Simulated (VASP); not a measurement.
**PtSe2: single point with PBE**

Slab: PtSe2, a slab with vacuum.

```
Pt Se
1.0
     3.81387    0.00000    0.00000
    -1.90694    3.30291    0.00000
     0.00000    0.00000   30.06206
Pt Se
1 2
Direct
  0.00000 0.00000 0.29938
  0.33333 0.66667 0.34131
  0.66667 0.33333 0.25745
```

This cell differs from its parent crystal: strain +3.0%.

```json
{
 "Program": "VASP 6.6.1",
 "Task": "single point",
 "Functional": "PBE",
 "Potentials or basis": "VASP PAW PBE potentials, release 64 (Pt, Se)",
 "Cutoff": "520 eV",
 "k mesh": "12 × 12 × 1",
 "Occupations": "fermi-dirac, width 0.02 eV",
 "Spin": "no spin polarisation",
 "Dipole correction": "yes",
 "Further INCAR settings": "ALGO = Normal; EDIFF = 1e-07; NBANDS = 18"
}
```

- Largest force: 0.126 eV/Å
- Band gap on the k mesh: 1.27 eV, indirect (least direct gap 1.37 eV)

Forces in eV/Å, atoms in the order of the input:
```
Pt   0.000  0.000  0.000
Se   0.000  0.000  0.126
Se   0.000  0.000 -0.126
```

Levels at points of the mesh, in eV from the valence-band top:
```tsv
k point	band 8	band 9	band 10	band 11	band 12	band 13	band 14	band 15
(0.00, 0.00, 0.00)	-1.14	-0.52	-0.19	-0.19	2.81	2.81	4.40	5.18
(0.50, 0.00, 0.00)	-2.31	-2.03	-1.96	-1.26	2.19	2.63	4.68	6.18
```

It took 2 min on 1 thread of AMD EPYC 9R45 96-Core Processor (Zen 5), on a shared host, peak memory 0.48 GiB.

Caveat: the cell differs from its parent crystal (strain +3.0%); spin-orbit coupling is left out, which moves the levels of the heavy elements.
